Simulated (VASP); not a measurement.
# Sc2Al: single point with r2SCAN

The system is Sc2Al.

```
CELL_PARAMETERS angstrom
4.89261 0.00000 0.00000
-2.44631 4.23713 0.00000
0.00000 0.00000 6.16142
ATOMIC_POSITIONS crystal
Sc 0.00000 0.00000 0.00000
Sc 0.00000 0.00000 0.50000
Sc 0.33333 0.66667 0.75000
Sc 0.66667 0.33333 0.25000
Al 0.33333 0.66667 0.25000
Al 0.66667 0.33333 0.75000
```

```yaml
Program: VASP 6.6.1
Task: single point
Functional: r2SCAN
Potentials_or_basis: VASP PAW PBE potentials, release 64 (Sc_sv, Al)
Cutoff: 520 eV
k_mesh: 12 × 12 × 6
Occupations: methfessel-paxton, width 0.05 eV
Spin: no spin polarisation
Dipole_correction: no
Further_INCAR_settings: ALGO = Normal; EDIFF = 1e-06; NBANDS = 34
```

* Pressure: 0.1 GPa
* Band gap on the k mesh: zero (bands 25 and 26 overlap by 0.73 eV)

Levels at points of the mesh, in eV from the Fermi level:
```tsv
k point	band 23	band 24	band 25	band 26	band 27	band 28
(0.00, 0.00, 0.00)	-0.80	-0.69	-0.38	-0.38	-0.08	-0.08
(0.50, 0.00, 0.00)	-1.19	-1.12	-0.80	0.20	0.43	0.96
(0.00, 0.00, 0.50)	-1.20	-1.20	0.11	0.11	0.11	0.11
(0.50, 0.00, 0.50)	-1.09	-1.09	0.19	0.19	0.56	0.56
```

It took 30 min on 1 thread of Oxide Virtual Turin-like Processor, on a shared host, peak memory 0.39 GiB.

Caveat: the PAW data sets were made with another functional, which shifts forces and pressure a little.
